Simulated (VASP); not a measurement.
Runs of VASP 6.6.1 on BiB. Symmetry: P6_3mc, No. 186, hexagonal system. The conventional cell has a = 3.866 Å, b = 3.866 Å, c = 6.375 Å, α = 90.00°, β = 90.00°, γ = 120.00°. B (site symmetry 3m) has 4 Bi at 2.37 to 2.39 Å within 3.1 Å. Within 3.1 Å of Bi (site symmetry 3m) lie 4 B at 2.37 to 2.39 Å. 

```tsv
level	spin	k mesh	cutoff (eV)	smearing	grid for exact exchange (PRECFOCK)	share of exact exchange	gap on the mesh (eV)	pressure (GPa)	largest force (eV/Å)
PBE-based global hybrid with 10 % exact exchange	off	6 × 6 × 2	420	fermi-dirac 0.02 eV	Normal	0.1	(a)	-0.1	0.01
r2SCAN	off	6 × 6 × 4	550	fermi-dirac 0.02 eV	-	-	0.20	-0.1	-
PBEsol	collinear, zero start	6 × 6 × 4	500	fermi-dirac 0.02 eV	-	-	0.05	-1.6	0.01
PBEsol	off	6 × 6 × 4	500	methfessel-paxton 0.5 eV	-	-	0.05	-1.6	0.02
PBEsol	off	6 × 6 × 4	500	fermi-dirac 0.02 eV	-	-	0.05	-1.6	0.01
```

Alike in all rows: task single point; potentials or basis VASP PAW PBE potentials, release 64 (B, Bi_d); cell as given.

Estimate the missing entries.

(a) 0.51.

Caveats: some runs use coarse meshes; the structure was generated, so it needn't be the stable form of BiB; the PAW data sets were made with another functional, which shifts forces and pressure a little; spin-orbit coupling is left out, which moves the levels of the heavy elements; the smearing spreads over this small gap (at least some runs).

A k mesh can miss the band edges, and the runs leave out spin-orbit coupling on Bi.

Cost: 5 timed runs behind this (inputs of 4 atoms) took 78 s to 43 min of wall time each (median 1.8 min), on one MPI rank of various AMD EPYC and Intel Xeon processors. For example: PBEsol single point (3 runs), 78 s to 1.8 min each; r2SCAN single point, 6.2 min. Launch command: `mpirun -np 1 vasp_std > vasp.out`. Each time covers all that its run computed. The hosts were shared with other jobs, which can slow a run.
